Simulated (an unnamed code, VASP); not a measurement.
# NaH: VASP beside the unnamed code

```
CELL_PARAMETERS angstrom
3.30148 0.00000 0.00000
0.00000 3.30148 0.00000
0.00000 0.00000 3.30148
ATOMIC_POSITIONS crystal
Na 0.00000 0.00000 0.00000
H 0.50000 0.50000 0.50000
```

Alike in both runs: task single point; functional PBE; k mesh 8 × 8 × 8; occupations gaussian, width 0.02 eV; no spin polarisation.

|  | VASP | unnamed code |
| --- | --- | --- |
| version | VASP 6.6.1 | unnamed code |
| potentials or method | VASP PAW PBE potentials, release 64 (Na_pv, H), cutoff 500 eV | scalar-relativistic, plane waves, PAW |
| valence electrons in the cell | 8 | 10 |

```tsv
	VASP	unnamed code	unnamed code less VASP
gap on the k mesh at the Fermi level (eV)	1.03	1.03	0.000
least direct gap on the mesh (eV)	3.55	3.56	+0.002
pressure (GPa)	-4.3	-4.3	+0.08
```

VASP's potentials hold 8 valence electrons a cell and the unnamed code's 10, so a difference there can come from the potentials and not from the codes.

Run times:

- unnamed code: 2.3 s of wall time on 1 thread (processor not recorded), started by `dft run input.yaml --threads 1 --pin off --max-ram 1331MiB --backend cpu --events-out ev --progress --plain --runs-dir out`.

Each run was timed once on a shared host, so it is rough. A run may also have computed things that aren't shown. The unnamed code was a development build. These times show the scale of the cost.
